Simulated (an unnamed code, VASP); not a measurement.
# One calculation of VN, two programs

```
V N
1.0
     0.00000    2.06246    2.06246
     2.06246    0.00000    2.06246
     2.06246    2.06246    0.00000
V N
1 1
Cartesian
  0.0000 0.0000 0.0000
  2.0625 2.0625 2.0625
```

Alike in both runs: task single point; functional PBE; k mesh 6 × 6 × 6; collinear spin.

|  | VASP | unnamed code |
| --- | --- | --- |
| version | VASP 6.6.1 | unnamed code |
| potentials or method | VASP PAW PBE potentials, release 64 (V_sv, N) | scalar-relativistic, plane waves, PAW |
| plane-wave cutoff (eV) | 600 | 420 |
| occupations | methfessel-paxton of order 1, width 0.31 eV | cold, width 0.31 eV |
| valence electrons in the cell | 18 | 18 |

```tsv
	VASP	unnamed code	unnamed code less VASP
gap on the k mesh at the Fermi level (eV)	none	none	-
pressure (GPa)	0.3	-0.6	-0.95
net moment per atom (μB)	0.24	0.16	-0.081
size of the moment on the site where the two differ most (μB)	0.47	0.27	-0.202
```

Site moments also hang on the region over which each program counts them. A gap of «none» marks a metal or a gap that the smearing closes. The unnamed code's warnings: stability check not made.

The k mesh is coarse, so the values compare programs but aren't converged.

How long it took:

|  | VASP | unnamed code |
| --- | --- | --- |
| wall time | not given | 6.2 s |
| run on | 1 core | 1 thread |
| processor | Intel Xeon 8259CL | not recorded |
| launch command | `mpirun -np 1 vasp_std > vasp.out` | `dft run input.yaml --threads 1 --pin off --max-ram 1331MiB --backend cpu --events-out ev --progress --plain --runs-dir out` |

Each run was timed once on a host shared with other jobs, which can slow it. A time includes anything else that the run computed. The unnamed code was a development build. These times show the scale of the cost.
